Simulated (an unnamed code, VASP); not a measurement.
**BN: VASP beside the unnamed code**

POSCAR

```
BN
1.0
    2.4570000000      0.0000000000      0.0000000000
   -1.2285000000      2.1278244171      0.0000000000
    0.0000000000      0.0000000000     28.0000000000
B N
1 1
Direct
    0.3333333333      0.6666666667      0.5178571429
    0.6666666667      0.3333333333      0.4821428571
```

Contents of INCAR.step1:

```
ALGO = Normal ; DIPOL = 0.5 0.5 0.500
EDIFF = 1E-5 ; ENCUT = 580
GGA = PE ; GGA_COMPAT = F
IDIPOL = 3 ; ISMEAR = 0
LASPH = T ; LCHARG = F
LDIPOL = T ; LREAL = F
LWAVE = T ; NBANDS = 11
NELM = 120 ; NELMDL = -8
PREC = Accurate ; SIGMA = 0.02
```

The input INCAR.step2:

```
ALGO = Normal ; DIPOL = 0.5 0.5 0.500
EDIFF = 1E-6 ; ENCUT = 580
GGA_COMPAT = F ; IDIPOL = 3
ISIF = 2 ; ISMEAR = 0
ISTART = 1 ; LASPH = T
LCHARG = F ; LDIPOL = T
LMIXTAU = T ; LREAL = F
LWAVE = F ; METAGGA = R2SCAN
NBANDS = 11 ; NELM = 120
PREC = Accurate ; SIGMA = 0.02
```

The input KPOINTS:

```
k-points
0
Gamma
  12 12 1
```

Input for the unnamed code:

```yaml
crystal:
  lattice:
    - [2.457, 0.0, 0.0]
    - [-1.2285, 2.1278244171, 0.0]
    - [0.0, 0.0, 28.0]
  atoms:
    - { symbol: B, position: [0.3333333333, 0.6666666667, 0.5178571429] }
    - { symbol: "N", position: [0.6666666667, 0.3333333333, 0.4821428571] }
  periodic: [true, true, false]
basis:
  ecutwfc: 500
kpoints:
  mp_grid: { grid: [12, 12, 1] }
hamiltonian:
  xc: r2scan
scf:
  occupations: { method: gaussian, width: 0.02 }
output:
  forces: true
  stress: true
  eigenvalues: true
```

Alike in both runs: task single point; functional r2SCAN; k mesh 12 × 12 × 1; occupations gaussian, width 0.02 eV; no spin polarisation.

```csv
,VASP,unnamed code
version,VASP 6.6.1,unnamed code
potentials or method,"VASP PAW PBE potentials, release 64 (B, N), cutoff 580 eV","scalar-relativistic, plane waves, PAW"
valence electrons in the cell,8,8
```

VASP gave:

```
gap on the k mesh at the Fermi level (eV) : none
rms of the force components (eV/Å)        : 4.523
```

Question: Which values does the unnamed code return?

Answer: gap on the k mesh at the Fermi level (eV): none; rms of the force components (eV/Å): 4.538.

VASP's potentials were made for PBE, not for r2SCAN. Atom by atom the forces differ by 0.015 eV/Å (rms over components). A gap of «none» marks a metal or a gap that the smearing closes.

Cost of the runs:

|  | VASP | unnamed code |
| --- | --- | --- |
| wall time | not given | 2.7 s |
| run on | 1 core | 4 threads |
| processor | AMD EPYC 9R45 (Zen 5) | Arm Neoverse V1 |
| launch command | `mpirun -np 1 vasp_std > vasp.out` | `dft run input.yaml --threads 4 --pin off --max-ram 12288MiB --backend cpu --events-out ev --progress --plain --runs-dir out` |

Each time is that of a single run on a host shared with other jobs, which can slow it. A time includes anything else that the run computed. The unnamed code was a development build. These times show the scale of the cost.
